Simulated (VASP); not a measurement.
Set up this calculation in VASP 6.6.1, as the native input.

```
Task                   : single point
Functional             : r2SCAN
Potentials or basis    : VASP PAW PBE potentials, release 64 (Ba_sv, Ti_sv, O)
Cutoff                 : 520 eV
k mesh                 : 6 × 6 × 6
Occupations            : gaussian, width 0.01 eV
Spin                   : no spin polarisation
Hubbard terms          : Ti d U = 3.0 eV
Dipole correction      : no
Further INCAR settings : ALGO = Normal; EDIFF = 1e-06; NBANDS = 28
```

BaTiO3:

```
Ba Ti O
1.0
     2.82737    1.63238    2.31839
    -2.82737    1.63238    2.31839
     0.00000   -3.26476    2.31839
Ba Ti O
1 1 3
Direct
  0.00000 0.00000 0.00000
  0.48450 0.48450 0.48450
  0.50860 0.50860 0.01750
  0.01750 0.50860 0.50860
  0.50860 0.01750 0.50860
```

One way to write it, as run:

POSCAR

```
BaTiO3
1.0
    2.8273666100      1.6323808700      2.3183934900
   -2.8273666100      1.6323808700      2.3183934900
    0.0000000000     -3.2647617400      2.3183934900
Ba Ti O
1 1 3
Direct
    0.0000000000      0.0000000000      0.0000000000
    0.4845000003      0.4845000003      0.4845000003
    0.5086000008      0.5086000008      0.0175000010
    0.0175000007      0.5086000000      0.5086000018
    0.5086000000      0.0175000007      0.5086000018
```

INCAR.step1

```
PREC     = Accurate       # precision mode
ENCUT    = 520            # plane-wave cutoff, eV
ISMEAR   = 0              # smearing method
SIGMA    = 0.01           # smearing width, eV
LREAL    = F              # projectors in reciprocal space
LASPH    = T              # aspherical terms in the spheres
NELM     = 150            # most SCF steps
LMAXMIX  = 4              # l up to which the mixer works
LDAU     = T              # DFT+U
LDAUTYPE = 2            
LDAUL    = -1 2 -1        # shell
LDAUU    = 0 3 0          # U, eV
LDAUJ    = 0 0 0        
NBANDS   = 28             # bands
GGA      = PE             # functional
ALGO     = Normal         # electronic algorithm
EDIFF    = 1E-4           # SCF threshold, eV
LWAVE    = T              # write WAVECAR
LCHARG   = F              # write CHGCAR
```

INCAR.step2

```
PREC     = Accurate       # precision mode
ENCUT    = 520            # plane-wave cutoff, eV
EDIFF    = 1E-6           # SCF threshold, eV
ISMEAR   = 0              # smearing method
SIGMA    = 0.01           # smearing width, eV
LREAL    = F              # projectors in reciprocal space
LASPH    = T              # aspherical terms in the spheres
NELM     = 150            # most SCF steps
ALGO     = Normal         # electronic algorithm
ISIF     = 2              # what is computed and relaxed
LWAVE    = F              # write WAVECAR
LCHARG   = F              # write CHGCAR
LMAXMIX  = 4              # l up to which the mixer works
LDAU     = T              # DFT+U
LDAUTYPE = 2            
LDAUL    = -1 2 -1        # shell
LDAUU    = 0 3 0          # U, eV
LDAUJ    = 0 0 0        
LDAUPRINT= 1            
METAGGA  = R2SCAN         # meta-GGA
LMIXTAU  = T            
NBANDS   = 28             # bands
ISTART   = 1
```

KPOINTS

```
Automatic mesh
0
Gamma
  6 6 6
```

Potentials or basis: VASP PAW PBE potentials, release 64 (Ba_sv, Ti_sv, O).

Launch:

```console
$ cat potpaw_PBE.64/Ba_sv/POTCAR potpaw_PBE.64/Ti_sv/POTCAR potpaw_PBE.64/O/POTCAR > POTCAR
$ cp INCAR.step1 INCAR
$ mpirun -np 1 vasp_std > vasp.out
$ cp INCAR.step2 INCAR
$ mpirun -np 1 vasp_std > vasp.out
```

It gave:

```
Pressure               : 6.6 GPa
Largest force          : 1.093 eV/Å
Band gap on the k mesh : 3.12 eV (least direct gap 3.54 eV)
```

Caveat: the cell stands under pressure; the PAW data sets were made with another functional, which shifts forces and pressure a little; spin-orbit coupling is left out, which moves the levels of the heavy elements.

It took 97 s on 1 thread of Intel(R) Xeon(R) 6975P-C (Granite Rapids), on a shared host, peak memory 0.21 GiB.
